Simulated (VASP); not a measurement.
Wanted: the native input for a VASP 6.6.1 run.

| Quantity | Value |
| --- | --- |
| Task | single point |
| Functional | PBE |
| Potentials or basis | VASP PAW PBE potentials, release 64 (Ga_d, P) |
| Cutoff | 500 eV |
| k mesh | 6 × 6 × 4 |
| Occupations | gaussian, width 0.1 eV |
| Spin | no spin polarisation |
| Dipole correction | no |
| Further INCAR settings | ALGO = Normal; EDIFF = 1e-06; NBANDS = 18 |

The structure of GaP2 lies in POSCAR:

```
GaP2
1.0
    4.1208694385      0.0000000032      0.0000000000
   -2.0604347220      3.5687776178      0.0000000000
    0.0000000000      0.0000000000      3.5832547743
Ga P
1 2
Direct
    0.0000000000      0.0000000000      0.0000000000
    0.3333333333      0.6666666667      0.5000000000
    0.6666666667      0.3333333333      0.5000000000
```

The cell was generated, and may not be a known phase.

The input as run:

INCAR

```
SYSTEM = GaP2
ALGO = Normal ; EDIFF = 1E-6
ENCUT = 500 ; GGA = PE
GGA_COMPAT = .False. ; ISIF = 2
ISMEAR = 0 ; LASPH = .True.
LCHARG = .False. ; LREAL = .False.
LWAVE = .False. ; NBANDS = 18
NELM = 120 ; PREC = Accurate
SIGMA = 0.1
```

KPOINTS

```
k-points
0
Gamma
  6 6 4
  0 0 0
```

Potentials or basis: VASP PAW PBE potentials, release 64 (Ga_d, P).

Launch:

```sh
$ cat potpaw_PBE.64/Ga_d/POTCAR potpaw_PBE.64/P/POTCAR > POTCAR
$ mpirun -np 1 vasp_std > vasp.out
```

Results of the run:

```yaml
Pressure: 0.1 GPa
Band_gap_on_the_k_mesh: zero (an odd number of electrons rules out a gap without spin polarisation)
```

Caveat: the k points lie up to 0.44 Å⁻¹ apart, too coarse for converged energies and pressures of a metal; an odd number of electrons without spin polarisation forces a metal; a magnetic or distorted state may lie lower.

Run time: 15 s on 1 thread of Intel Xeon 8481C, with other jobs on the host, peak memory 0.17 GiB.
